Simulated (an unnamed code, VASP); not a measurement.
HfSi2: VASP beside the unnamed code

Contents of INCAR:

```
SYSTEM = HfSi2
PREC = Accurate
ENCUT = 500
EDIFF = 1E-7
ISMEAR = 0
SIGMA = 0.1
LREAL = .FALSE.
LASPH = .TRUE.
NELM = 120
ALGO = Normal
ISIF = 3
LWAVE = .FALSE.
LCHARG = .FALSE.
IBRION = 2
NSW = 70
EDIFFG = -0.005
GGA_COMPAT = .FALSE.
NELMIN = 4
```

KPOINTS

```
regular mesh
0
G
  10 10 10
  0 0 0
```

File POSCAR:

```
HfSi2
1.0
    1.8412674751     -7.2960000437      0.0000000000
    1.8412674751      7.2960000437      0.0000000000
    0.0000000000      0.0000000000      3.6597920204
Hf Si
2 4
Direct
    0.8945372355      0.1054627645      0.2500000000
    0.1054627645      0.8945372355      0.7500000000
    0.5542797311      0.4457202689      0.2500000000
    0.4457202689      0.5542797311      0.7500000000
    0.2502818288      0.7497181712      0.2500000000
    0.7497181712      0.2502818288      0.7500000000
```

Input for the unnamed code:

```yaml
crystal:
  lattice:
    - [1.8412674751, -7.2960000437, 0.0]
    - [1.8412674751, 7.2960000437, 0.0]
    - [0.0, 0.0, 3.6597920204]
  atoms:
    - { symbol: Hf, position: [0.8945372355, 0.1054627645, 0.25] }
    - { symbol: Hf, position: [0.1054627645, 0.8945372355, 0.75] }
    - { symbol: Si, position: [0.5542797311, 0.4457202689, 0.25] }
    - { symbol: Si, position: [0.4457202689, 0.5542797311, 0.75] }
    - { symbol: Si, position: [0.2502818288, 0.7497181712, 0.25] }
    - { symbol: Si, position: [0.7497181712, 0.2502818288, 0.75] }
basis:
  ecutwfc: 420
kpoints:
  mp_grid: { grid: [10, 10, 10] }
hamiltonian:
  xc: lda
scf:
  occupations: { method: gaussian, width: 0.1 }
output:
  forces: true
  stress: true
  eigenvalues: true
relax:
  adjacent_minimum: "off"
  f_tol: 0.005
  max_steps: 50
  cell: { stress_tol: 0.05 }
```

Alike in both runs: task relaxation of cell and atoms; functional LDA; k mesh 10 × 10 × 10; occupations gaussian, width 0.1 eV; no spin polarisation.

|  | VASP | unnamed code |
| --- | --- | --- |
| version | VASP 6.6.1 | unnamed code |
| potentials or method | VASP PAW LDA potentials, release 64 (Hf_pv, Si) | scalar-relativistic, plane waves, PAW |
| plane-wave cutoff (eV) | 500 | 420 |
| valence electrons in the cell | 36 | 68 |

VASP gave:

```
gap on the k mesh at the Fermi level, each at its own relaxed structure (eV)  : none
relaxed volume (Å³/atom)                                                      : 15.58
relaxed length of the cell vector where the two differ most in proportion (Å) : 7.363
```

**Question.** What did the unnamed code give for the same quantities?

**Answer.** gap on the k mesh at the Fermi level, each at its own relaxed structure (eV): none; relaxed volume (Å³/atom): 15.52; relaxed length of the cell vector where the two differ most in proportion (Å): 7.347.

LDA's correlation is that of Perdew and Zunger in VASP and of Perdew and Wang (1992) in the unnamed code. A gap of «none» marks a metal or a gap that the smearing closes. VASP's potentials hold 36 valence electrons a cell and the unnamed code's 68, so a difference there can come from the potentials and not from the codes.

Spin-orbit coupling is off throughout.

Time and hardware:

- unnamed code: 195 s of wall time on 2 threads of an Intel Xeon at 2.7 GHz, started by `dft run input.yaml --threads 2 --pin off --max-ram 5120MiB --backend cpu --events-out ev --progress --plain --runs-dir out`.

Each time is that of a single run on a host shared with other jobs, which can slow it. The unnamed code's time covers its whole relaxation, of 7 steps. The unnamed code was a development build. These times show the scale of the cost.
